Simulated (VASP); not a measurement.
Input of a VASP 6.6.1 run:

Contents of INCAR:

```
SYSTEM = MoP3
PREC = Accurate
ENCUT = 500
EDIFF = 1E-7
ISMEAR = 0
SIGMA = 0.1
LREAL = .FALSE.
LASPH = .TRUE.
NELM = 120
ALGO = Normal
ISIF = 3
LWAVE = .FALSE.
LCHARG = .FALSE.
GGA = PE
IBRION = 2
NSW = 90
EDIFFG = -0.04
GGA_COMPAT = .FALSE.
NELMIN = 4
```

KPOINTS

```
regular mesh
0
G
  4 4 4
  0 0 0
```

POSCAR

```
MoP3
1.0
    0.0000000000      3.3602270472      3.3602270472
    3.3602270472      0.0000000000      3.3602270472
    3.3602270472      3.3602270472      0.0000000000
Mo P
1 3
Direct
    0.0000000000      0.0000000000      0.0000000000
    0.5000000000      0.5000000000      0.5000000000
    0.2500000000      0.2500000000      0.2500000000
    0.7500000000      0.7500000000      0.7500000000
```

Potentials or basis: VASP PAW PBE potentials, release 64 (Mo_sv, P).

Run with:

```sh
$ cat potpaw_PBE.64/Mo_sv/POTCAR potpaw_PBE.64/P/POTCAR > POTCAR
$ mpirun -np 1 vasp_std > vasp.out
```

Problem. Predict the relaxed volume.

Solution. 13.63 Å³/atom.

Problem. Estimate the relaxed cell.

Solution. a = 4.257 Å, b = 4.257 Å, c = 4.257 Å, α = 60.00°, β = 60.00°, γ = 60.00°.

The path:
```
step  energy change (eV)  largest force (eV/Å)  pressure (GPa)  volume (Å³)
   1              0.0000                0.0000          -24.81        75.88
   2             -1.7037                0.0000           28.84        47.97
   3             -2.2394                0.0000           -0.66        54.91
   4             -2.2396                0.0000            0.46        54.53
```

Caveat: the k points lie up to 0.45 Å⁻¹ apart in the final cell, too coarse for converged energies and pressures of a metal; the volume moved by over 15 % at a fixed basis, so the end points are rough; an odd number of electrons without spin polarisation forces a metal; a magnetic or distorted state may lie lower.

The PBE cell relaxation behind this (4 atoms in its input) needed 58 s on one MPI rank of Intel Xeon 8481C. The host was shared, so the time is rough.
